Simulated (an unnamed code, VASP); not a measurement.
One calculation of MgSe, two programs

INCAR

```
PREC = Accurate ; ENCUT = 520
EDIFF = 1E-6 ; ISMEAR = 0
SIGMA = 0.02 ; LREAL = F
LASPH = T ; NELM = 120
ALGO = Normal ; ISIF = 2
LWAVE = F ; LCHARG = T
LDIPOL = T ; IDIPOL = 3
DIPOL = 0.5 0.5 0.500 ; GGA = PE
IVDW = 12 ; LELF = T
LVHAR = T ; LVACPOTAV = T
NBANDS = 11 ; GGA_COMPAT = F
NELMDL = -8
```

The input KPOINTS:

```
regular mesh
0
Gamma
  6 6 1
```

Contents of POSCAR:

```
MgSe
1.0
    4.0830000000      0.0000000000      0.0000000000
   -2.0415000000      3.5359817237      0.0000000000
    0.0000000000      0.0000000000     28.0000000000
Mg Se
1 1
Direct
    0.3333333333      0.6666666667      0.5101964286
    0.6666666667      0.3333333333      0.4898035714
```

Input for the unnamed code:

```yaml
crystal:
  lattice:
    - [4.083, 0.0, 0.0]
    - [-2.0415, 3.5359817237, 0.0]
    - [0.0, 0.0, 28.0]
  atoms:
    - { symbol: Mg, position: [0.3333333333, 0.6666666667, 0.5101964286] }
    - { symbol: Se, position: [0.6666666667, 0.3333333333, 0.4898035714] }
  periodic: [true, true, false]
basis:
  ecutwfc: 420
kpoints:
  mp_grid: { grid: [6, 6, 1] }
hamiltonian:
  xc: pbe
  dispersion: d3bj
scf:
  occupations: { method: gaussian, width: 0.02 }
output:
  forces: true
  stress: true
  eigenvalues: true
```

Alike in both runs: task single point; functional PBE; dispersion D3(BJ); k mesh 6 × 6 × 1; occupations gaussian, width 0.02 eV; no spin polarisation.

|  | VASP | unnamed code |
| --- | --- | --- |
| version | VASP 6.6.1 | unnamed code |
| potentials or method | VASP PAW PBE potentials, release 64 (Mg, Se) | scalar-relativistic, plane waves, PAW |
| plane-wave cutoff (eV) | 520 | 420 |
| valence electrons in the cell | 8 | 26 |

```tsv
	VASP	unnamed code	unnamed code less VASP
gap on the k mesh at the Fermi level (eV)	2.89	2.90	+0.007
least direct gap on the mesh (eV)	2.89	2.90	+0.007
rms of the force components (eV/Å)	0.094	0.091	-0.0027
```

Atom by atom the forces differ by 0.003 eV/Å (rms over components). VASP's potentials hold 8 valence electrons a cell and the unnamed code's 26, so a difference there can come from the potentials and not from the codes.

Run times:

- unnamed code: 4.8 s of wall time on 1 thread of an Arm Neoverse V1, started by `dft run input.yaml --threads 1 --pin off --max-ram 3072MiB --backend cpu --events-out ev --progress --plain --runs-dir out`.

Each time is that of a single run on a shared host, so it is rough. A run may also have computed things that aren't shown. The unnamed code was a development build. These times show the scale of the cost.
